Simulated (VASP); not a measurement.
Here is a VASP 6.6.1 calculation.

INCAR

```
PREC = Accurate ; ENCUT = 520
EDIFF = 1E-6 ; ISMEAR = -1
SIGMA = 0.1723 ; LREAL = Auto
LASPH = T ; NELM = 60
ALGO = Normal ; ISIF = 2
LWAVE = F ; LCHARG = F
GGA = PE ; NBANDS = 126
```

The input KPOINTS:

```
Automatic mesh
0
Gamma
  6 6 1
  0.5 0.5 0
```

The input POSCAR:

```
ZnO
1.0
    3.1639036325      0.0000000000      0.0000000000
   -1.5819518163      2.7400209208      0.0000000000
    0.0000000000      0.0000000000     31.5551376817
Zn O
12 12
Direct
    0.7602878318      0.3994049796      0.3367991009
    0.3655948761      0.6321298450      0.6614172694
    0.2191386122      0.5831988318      0.8293391480
    0.6132935492      0.3116932406      0.1713177440
    0.6301076029      0.3842182343      0.9183832849
    0.3761599138      0.7298444274      0.0853419189
    0.3388466112      0.5458680949      0.4185917721
    0.6659089288      0.3074137112      0.5752300999
    0.0660731994      0.0719644140      0.7438308854
    0.0085708325      0.0037948615      0.2461136148
   -0.0002995304     -0.0114615913      0.5000788828
    0.0975112626      0.0522514259      0.0051212580
    0.8552707726      0.5089771357      0.4569752205
    0.2717444477      0.7023982866      0.5418227032
    0.3859413263      0.7493825994      0.9615548918
    0.7101732504      0.2865237247      0.0475732039
    0.8263213671      0.4426893207      0.7079142936
    0.3534893030      0.7329225061      0.2902016176
    0.2832457786      0.5738773701      0.2073573903
    0.5720943879      0.2692537836      0.8033557088
    0.1829554969      0.1849807044      0.6221169179
   -0.0631358900      0.0281381063      0.3761722138
   -0.1524865023     -0.0076087010      0.1335952973
    0.0196730159      0.0158276164      0.8862771978
```

Potentials or basis: VASP PAW PBE potentials, release 64 (Zn, O).

Command:

```console
$ cat potpaw_PBE.64/Zn/POTCAR potpaw_PBE.64/O/POTCAR > POTCAR
$ mpirun -np 1 vasp_std > vasp.out
```

(1) Predict the band gap on the k mesh.

(2) What does it give for the largest force?

(3) Predict the pressure.

Answers

(1) zero (band 108 reaches 2.34 eV, above the bottom of band 109 at 2.32 eV).

(2) 3.249 eV/Å.

(3) -3.3 GPa.

Caveat: the k points lie up to 0.38 Å⁻¹ apart; forces of over 1 eV/Å act on the atoms, so gaps and moduli don't describe the material at rest.

Time and hardware: the PBE single point behind this (24 atoms in its input) took 73 min (wall time) on one MPI rank of Intel Xeon 6975P-C (Granite Rapids). The host was shared, so the time is rough.
